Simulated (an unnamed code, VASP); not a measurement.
Two plane-wave programs on InAs

The input POSCAR:

```
InAs
1.0
    0.0314974636      3.0555420319      3.0555420319
    3.0555420319      0.0314974636      3.0555420319
    3.0555420319      3.0555420319      0.0314974636
In As
1 1
Direct
    0.0008427780      0.0008427780      0.0008427780
    0.2491572220      0.2491572220      0.2491572220
```

The input INCAR.step1:

```
SYSTEM = InAs
PREC = Accurate ; ENCUT = 520
ISMEAR = -1 ; SIGMA = 0.02
LREAL = .FALSE. ; LASPH = .TRUE.
NELM = 150 ; MAGMOM = 0 0 0 0 0 0
LSORBIT = .TRUE. ; GGA_COMPAT = .FALSE.
NBANDS = 30 ; GGA = PE
ALGO = Normal ; EDIFF = 1E-4
LWAVE = .TRUE. ; LCHARG = .FALSE.
```

INCAR.step2

```
SYSTEM = InAs
PREC = Accurate ; ENCUT = 520
EDIFF = 1E-6 ; ISMEAR = -1
SIGMA = 0.02 ; LREAL = .FALSE.
LASPH = .TRUE. ; NELM = 150
ALGO = Normal ; ISIF = 2
LWAVE = .FALSE. ; LCHARG = .FALSE.
MAGMOM = 0 0 0 0 0 0 ; LORBIT = 11
LSORBIT = .TRUE. ; GGA_COMPAT = .FALSE.
LORBMOM = .TRUE. ; METAGGA = R2SCAN
LMIXTAU = .TRUE. ; NBANDS = 30
ISTART = 1
```

The input KPOINTS:

```
Automatic mesh
0
G
  8 8 8
  0 0 0
```

Input for the unnamed code:

```yaml
crystal:
  lattice:
    - [0.0314974636, 3.0555420319, 3.0555420319]
    - [3.0555420319, 0.0314974636, 3.0555420319]
    - [3.0555420319, 3.0555420319, 0.0314974636]
  atoms:
    - { symbol: In, position: [0.000842778, 0.000842778, 0.000842778] }
    - { symbol: As, position: [0.249157222, 0.249157222, 0.249157222] }
kpoints:
  mp_grid: { grid: [8, 8, 8] }
  band_path:
    path:
      - [0.0, 0.0, 0.0]
      - [-0.5, -0.5, 0.0]
      - [-0.375, -0.375, 0.25]
      - [-0.375, 0.0, 0.375]
      - [0.0, 0.0, 0.5]
      - [-0.5, -0.25, 0.25]
      - [-0.013672, -0.013672, -0.013672]
    npoints: 1
hamiltonian:
  xc: r2scan
scf:
  occupations: { method: fermi_dirac, width: 0.02 }
  n_extra_bands: 8
magnetization:
  noncollinear: true
  spin_orbit: true
output:
  forces: true
  stress: true
  eigenvalues: true
  write_density: true
  write_potential: true
  elf: true
  volumetric_format: npy
```

Change from the starting cell: epitaxial_111 strain -1.0%.

Alike in both runs: task single point; functional r2SCAN; k mesh 8 × 8 × 8; occupations fermi-dirac, width 0.02 eV; non-collinear spin, spin-orbit coupling.

```csv
,VASP,unnamed code
version,VASP 6.6.1,unnamed code
potentials or method,"VASP PAW PBE potentials, release 64 (In_d, As)","plane waves, PAW"
plane-wave cutoff (eV),520,500
valence electrons in the cell,18,28
```

The unnamed code gave:

- pressure (GPa): 0.8
- traceless stress, the component that is largest in VASP (GPa): -0.40

Question: Estimate VASP's values.

Answer: Pressure (GPa): 0.8; traceless stress, the component that is largest in VASP (GPa): -0.41.

VASP's potentials were made for PBE, not for r2SCAN. VASP's potentials hold 18 valence electrons a cell and the unnamed code's 28, so a difference there can come from the potentials and not from the codes.

Time and hardware:

- unnamed code: 11 s of wall time on 1 NVIDIA H100 GPU, with 2 threads of an AMD EPYC 7R13 (Zen 3).

Each run was timed once on a shared host, so it is rough. A run may also have computed things that aren't shown. The unnamed code was a development build. These times show the scale of the cost.
